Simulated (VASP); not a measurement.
# SrTiO3 (Pm-3m) in VASP: relaxation of cell and atoms with PBE+U

Aim: the relaxation of cell and atoms of SrTiO3 with PBE+U.

All numbers are computed with VASP 6.6.1; they aren't measurements. Logs are shortened: lines on timing, memory, paths and dates and some standing lists are left out, and cuts for length are marked.

### Step 1. The cell of the first run

The structure is cubic, space group Pm-3m (No. 221). Conventional cell: a = 3.913 Å, b = 3.913 Å, c = 3.913 Å, α = 90.00°, β = 90.00°, γ = 90.00°. Sr (site symmetry m-3m) has 12 O at 2.77 Å and 8 Ti at 3.39 Å within 3.6 Å. Ti (site symmetry m-3m) has 6 O at 1.96 Å within 2.6 Å. O (site symmetry 4/mmm) has 2 Ti at 1.96 Å within 2.6 Å.

### Step 2. Relaxation of cell and atoms, PBE+U

File INCAR:

```
PREC = Accurate
ENCUT = 600
EDIFF = 1E-6
ISMEAR = 0
SIGMA = 0.02
LREAL = F
LASPH = T
NELM = 150
ALGO = Normal
ISIF = 3
LWAVE = F
LCHARG = F
LMAXMIX = 4
LDAU = T
LDAUTYPE = 2
LDAUL = -1 2 -1
LDAUU = 0 4 0
LDAUJ = 0 0 0
LDAUPRINT = 1
GGA = PE
IBRION = 2
NSW = 100
EDIFFG = -0.005
```

File KPOINTS:

```
Automatic mesh
0
Gamma
  8 8 8
```

File POSCAR:

```
SrTiO3
1.0
    3.9127013100      0.0000000000      0.0000000000
    0.0000000000      3.9127013100      0.0000000000
    0.0000000000      0.0000000000      3.9127013100
Sr Ti O
1 1 3
Direct
    0.0000000000      0.0000000000      0.0000000000
    0.5000000000      0.5000000000      0.5000000000
    0.5000000000      0.0000000000      0.5000000000
    0.5000000000      0.5000000000      0.0000000000
    0.0000000000      0.5000000000      0.5000000000
```

Potentials or basis: VASP PAW PBE potentials, release 64 (Sr_sv, Ti_sv, O).

On the command line:

```console
$ cat potpaw_PBE.64/Sr_sv/POTCAR potpaw_PBE.64/Ti_sv/POTCAR potpaw_PBE.64/O/POTCAR > POTCAR
$ mpirun -np 1 vasp_std > vasp.out
```

OUTCAR:

```text
PREC = Accurate
   ENCUT = 600
   EDIFF = 1E-6
   ISMEAR = 0
   LREAL = F
   LASPH = T
   NELM = 150
   ISIF = 3
   GGA = PE
   IBRION = 2
   NSW = 100
   EDIFFG = -0.005

 ion  position               nearest neighbor table
   1  0.000  0.000  0.000-   3 2.77   4 2.77   5 2.77   3 2.77   5 2.77   4 2.77   5 2.77   5 2.77
                             3 2.77   4 2.77   3 2.77   4 2.77   2 3.39   2 3.39   2 3.39   2 3.39
   2  0.500  0.500  0.500-   3 1.96   4 1.96   5 1.96   4 1.96   3 1.96   5 1.96   1 3.39   1 3.39
                             1 3.39   1 3.39   1 3.39   1 3.39   1 3.39   1 3.39
   3  0.500  0.000  0.500-   2 1.96   2 1.96   1 2.77   1 2.77   1 2.77   1 2.77
   4  0.500  0.500  0.000-   2 1.96   2 1.96   1 2.77   1 2.77   1 2.77   1 2.77
   5  0.000  0.500  0.500-   2 1.96   2 1.96   1 2.77   1 2.77   1 2.77   1 2.77

  LATTYP: Found a simple cubic cell.
 ALAT       =     3.9127013100

  Lattice vectors:

 A1 = (   3.9127013100,   0.0000000000,   0.0000000000)
 A2 = (   0.0000000000,   3.9127013100,   0.0000000000)
 A3 = (   0.0000000000,   0.0000000000,   3.9127013100)

Analysis of symmetry for initial positions (statically):
=====================================================================
 Subroutine PRICEL returns:
 Original cell was already a primitive cell.

 Routine SETGRP: Setting up the symmetry group for a
 simple cubic supercell.

 Subroutine GETGRP returns: Found 48 space group operations
 (whereof 48 operations were pure point group operations)
 out of a pool of 48 trial point group operations.

The static configuration has the point symmetry O_h .

Analysis of symmetry for dynamics (positions and initial velocities):
=====================================================================
 Subroutine PRICEL returns:
 Original cell was already a primitive cell.

 Routine SETGRP: Setting up the symmetry group for a
 simple cubic supercell.

 Subroutine GETGRP returns: Found 48 space group operations
 (whereof 48 operations were pure point group operations)
 out of a pool of 48 trial point group operations.

The dynamic configuration has the point symmetry O_h .

 Subroutine INISYM returns: Found 48 space group operations
 (whereof 48 operations are pure point group operations),
 and found     1 'primitive' translations

----------------------------------------------------------------------------------------

                                     Primitive cell

  volume of cell :      59.9005

  direct lattice vectors                    reciprocal lattice vectors
     3.912701310  0.000000000  0.000000000     0.255577904  0.000000000  0.000000000
     0.000000000  3.912701310  0.000000000     0.000000000  0.255577904  0.000000000
     0.000000000  0.000000000  3.912701310     0.000000000  0.000000000  0.255577904

  length of vectors
     3.912701310  3.912701310  3.912701310     0.255577904  0.255577904  0.255577904

  position of ions in fractional coordinates (direct lattice)
     0.000000000  0.000000000  0.000000000
     0.500000000  0.500000000  0.500000000
     0.500000000  0.000000000  0.500000000
     0.500000000  0.500000000  0.000000000
     0.000000000  0.500000000  0.500000000

  ion indices of the primitive-cell ions
   primitive index   ion index
                 1           1
                 2           2
                 3           3
                 4           4
                 5           5

----------------------------------------------------------------------------------------

 KPOINTS: Automatic mesh

Automatic generation of k-mesh.
 Grid dimensions read from file:
 generate k-points for:    8    8    8

[... 66 lines left out ...]
   NSW    =    100    number of steps for IOM
   IBRION =      2    ionic relax: 0-MD 1-quasi-New 2-CG
   NFREE  =      1    steps in history (QN), initial steepest desc. (CG)
   ISIF   =      3    stress and relaxation
   ISYM   =      2    0-nonsym 1-usesym 2-fastsym
   POTIM  = 0.5000    time-step for ionic-motion
   TEBEG  =    0.0;   TEEND  =   0.0 temperature during run
   PSTRESS=    0.0 pullay stress
   NELECT =      40.0000    total number of electrons
   NUPDOWN=      -1.0000    fix difference up-down
   EMIN   =  10.00;   EMAX   =-10.00  energy-range for DOS
   EFERMI =   0.00;   METHOD = LEGACY
   ISMEAR =     0;   SIGMA  =   0.02  broadening in eV -4-tet -1-fermi 0-gaus
   EFERMI_NEDOS =   21; number of points for ismear=-14 and -15
   IALGO  =     38    algorithm
   IMIX   =      4    mixing-type and parameters
     AMIX     =   0.40;   BMIX     =  1.00
     AMIX_MAG =   1.60;   BMIX_MAG =  1.00
  volume/ion in A,a.u.               =      11.98        80.85
  Fermi-wavevector in a.u.,A,eV,Ry     =   1.430929  2.704064 27.858721  2.047558
  Thomas-Fermi vector in A             =   2.550721
   LORBIT       =      0    0 simple, 1 ext, 2 COOP (PROOUT), +10 PAW based schemes
 LDA+U is selected, type is set to LDAUTYPE =  2
   angular momentum for each species LDAUL =    -1    2   -1
   U (eV)           for each species LDAUU =   0.0  4.0  0.0
   J (eV)           for each species LDAUJ =   0.0  0.0  0.0
   GGA     = PE    functional components
   LHFCALC =     F    Hartree Fock is set to
   AEXX    =    0.0000 exact exchange contribution
   IVDW    =     0    specifies the selected vdW correction
   LEPSILON=     F    determine dielectric tensor
   LRPA    =     F    only Hartree local field effects (RPA)
 conjugate gradient relaxation of ions
 non-spin polarized calculation
 Gauss-broadening in eV      SIGMA  =   0.02
  energy-cutoff  :      600.00
  volume of cell :       59.90
 maximum number of plane-waves:      2021
 NGX is ok and might be reduce to    32

--------------------------------------- Ionic step        1  -------------------------------------------

 number of electron      39.9999977 magnetization

 Free energy of the ion-electron system (eV)
  ---------------------------------------------------
  ext. energy  EPLUGINS =         0.00000000
  ---------------------------------------------------
  free energy    TOTEN  =       -37.35867407 eV

  energy without entropy =      -37.35867407  energy(sigma->0) =      -37.35867407

------------------------ aborting loop because EDIFF is reached ----------------------------------------

  FORCE on cell =-STRESS in cart. coord.  units (eV):
  Direction    XX          YY          ZZ          XY          YZ          ZX
  --------------------------------------------------------------------------------------
  -------------------------------------------------------------------------------------
  Total        2.7832081      2.7832081      2.7832081      0.0000000      0.0000000      0.0000000
  in kB       74.4433945     74.4433945     74.4433945      0.0000000      0.0000000      0.0000000
  external PRESSURE =      74.4433945 kB  Pullay stress =       0.0000000 kB
[... 59 lines left out ...]
  FREE ENERGIE OF THE ION-ELECTRON SYSTEM (eV)
  ---------------------------------------------------
  free  energy   TOTEN  =       -37.3698479834 eV

  energy  without entropy=      -37.3698479834  energy(sigma->0) =      -37.36984798

atom =   2  type =  2  l = 2

 onsite density matrix

spin component  1

  0.1014  0.0000  0.0000  0.0000 -0.0000
  0.0000  0.1014  0.0000  0.0000  0.0000
  0.0000  0.0000  0.2443  0.0000 -0.0000
  0.0000  0.0000  0.0000  0.1014 -0.0000
 -0.0000  0.0000 -0.0000 -0.0000  0.2443

spin component  2

  0.1014  0.0000  0.0000  0.0000 -0.0000
  0.0000  0.1014  0.0000  0.0000  0.0000
  0.0000  0.0000  0.2443  0.0000 -0.0000
  0.0000  0.0000  0.0000  0.1014 -0.0000
 -0.0000  0.0000 -0.0000 -0.0000  0.2443

 occupancies and eigenvectors

  o =  0.1014  v =  1.0000  0.0000  0.0000  0.0000  0.0000  0.0000  0.0000  0.0000  0.0000  0.0000      0.0000  0.0000  0.0000  0.0000  0.0000  0.0000  0.0000  0.0000  0.0000  0.0000
  o =  0.1014  v =  0.0000  0.0000  0.0000  0.0000  0.0000  1.0000  0.0000  0.0000  0.0000  0.0000      0.0000  0.0000  0.0000  0.0000  0.0000  0.0000  0.0000  0.0000  0.0000  0.0000
  o =  0.1014  v =  0.0000 -0.1701 -0.0000 -0.9854 -0.0000  0.0000  0.0000  0.0000  0.0000  0.0000      0.0000  0.0000  0.0000  0.0000  0.0000  0.0000  0.0000  0.0000  0.0000  0.0000
  o =  0.1014  v =  0.0000  0.0000  0.0000  0.0000  0.0000  0.0000 -0.1701 -0.0000 -0.9854 -0.0000      0.0000  0.0000  0.0000  0.0000  0.0000  0.0000  0.0000  0.0000  0.0000  0.0000
  o =  0.1014  v =  0.0000 -0.9854  0.0000  0.1701  0.0000  0.0000  0.0000  0.0000  0.0000  0.0000      0.0000  0.0000  0.0000  0.0000  0.0000  0.0000  0.0000  0.0000  0.0000  0.0000
  o =  0.1014  v =  0.0000  0.0000  0.0000  0.0000  0.0000  0.0000 -0.9854  0.0000  0.1701  0.0000      0.0000  0.0000  0.0000  0.0000  0.0000  0.0000  0.0000  0.0000  0.0000  0.0000
  o =  0.2443  v =  0.0000 -0.0000 -1.0000  0.0000  0.0049  0.0000  0.0000  0.0000  0.0000  0.0000      0.0000  0.0000  0.0000  0.0000  0.0000  0.0000  0.0000  0.0000  0.0000  0.0000
  o =  0.2443  v =  0.0000  0.0000  0.0000  0.0000  0.0000  0.0000 -0.0000 -1.0000  0.0000  0.0049      0.0000  0.0000  0.0000  0.0000  0.0000  0.0000  0.0000  0.0000  0.0000  0.0000
  o =  0.2443  v =  0.0000  0.0000  0.0000  0.0000  0.0000  0.0000 -0.0000 -0.0049  0.0000 -1.0000      0.0000  0.0000  0.0000  0.0000  0.0000  0.0000  0.0000  0.0000  0.0000  0.0000
  o =  0.2443  v =  0.0000 -0.0000 -0.0049  0.0000 -1.0000  0.0000  0.0000  0.0000  0.0000  0.0000      0.0000  0.0000  0.0000  0.0000  0.0000  0.0000  0.0000  0.0000  0.0000  0.0000

--------------------------------------- Ionic step        3  -------------------------------------------

 number of electron      39.9999979 magnetization

 Free energy of the ion-electron system (eV)
  ---------------------------------------------------
  ext. energy  EPLUGINS =         0.00000000
  ---------------------------------------------------
  free energy    TOTEN  =       -37.41535246 eV

  energy without entropy =      -37.41535246  energy(sigma->0) =      -37.41535246

 E-fermi :   4.0596     XC(G=0): -11.0307

 val. band max:        3.9191524691   @ k =   0.5000   0.5000   0.5000
 cond. band min:       6.1926451907   @ k =   0.0000   0.0000   0.0000
 fundamental gap:      2.2734927216
 Fermi energy:         4.0595839183

 k-point     1 :       0.0000    0.0000    0.0000
  band No.  band energies     occupation
      1     -53.8035      2.00000
      2     -29.9719      2.00000
      3     -29.9719      2.00000
      4     -29.9719      2.00000
      5     -29.0162      2.00000
      6     -13.4013      2.00000
[... 637 lines left out ...]
     23       8.2939      0.00000
     24       9.2299      0.00000

 [... further k-points ...]

------------------------ aborting loop because EDIFF is reached ----------------------------------------

  FORCE on cell =-STRESS in cart. coord.  units (eV):
  Direction    XX          YY          ZZ          XY          YZ          ZX
  --------------------------------------------------------------------------------------
  -------------------------------------------------------------------------------------
  Total       -0.0127135     -0.0127135     -0.0127135     -0.0000000      0.0000000      0.0000000
  in kB       -0.3262249     -0.3262249     -0.3262249     -0.0000000      0.0000000      0.0000000
  external PRESSURE =      -0.3262249 kB  Pullay stress =       0.0000000 kB
[... 20 lines left out ...]
  FREE ENERGIE OF THE ION-ELECTRON SYSTEM (eV)
  ---------------------------------------------------
  free  energy   TOTEN  =       -37.4153524591 eV

  energy  without entropy=      -37.4153524591  energy(sigma->0) =      -37.41535246

 reached required accuracy - stopping structural energy minimisation
```

It took 3.1 min on 1 thread of Intel Xeon 8259CL, shared host; peak memory 0.23 GiB.

Results:

```
Free energy                           : -37.4154 eV
Relaxed volume                        : 12.49 Å³/atom
Relaxed cell                          : a = 3.967 Å, b = 3.967 Å, c = 3.967 Å, α = 90.00°, β = 90.00°, γ = 90.00°
Space group after relaxing (to 0.1 Å) : Pm-3m (No. 221)
Energy gained by relaxing             : 11.3 meV/atom
Ionic steps                           : 3
Pressure after relaxing               : 0.0 GPa
Band gap on the k mesh                : 2.27 eV (least direct gap 2.71 eV)
```

The path:
```csv
step,energy change (eV),largest force (eV/Å),pressure (GPa),volume (Å³)
1,0.0000,0.0000,7.44,59.90
2,-0.0112,0.0000,-5.77,64.86
3,-0.0567,0.0000,-0.03,62.44
```

Final structure:
```yaml
crystal:
  lattice:
    - [3.96722, 0.00000, 0.00000]
    - [0.00000, 3.96722, 0.00000]
    - [0.00000, 0.00000, 3.96722]
  atoms:
    - { symbol: Sr, position: [0.00000, 0.00000, 0.00000] }
    - { symbol: Ti, position: [0.50000, 0.50000, 0.50000] }
    - { symbol: O, position: [0.50000, 0.00000, 0.50000] }
    - { symbol: O, position: [0.50000, 0.50000, 0.00000] }
    - { symbol: O, position: [0.00000, 0.50000, 0.50000] }
```

Eigenvalues of the final occupation matrices:
| site | spin | trace | eigenvalues |
| --- | --- | --- | --- |
| site 2 d | 1 | 0.79 | 0.10 0.10 0.10 0.24 0.24 |
| site 2 d | 2 | 0.79 | 0.10 0.10 0.10 0.24 0.24 |
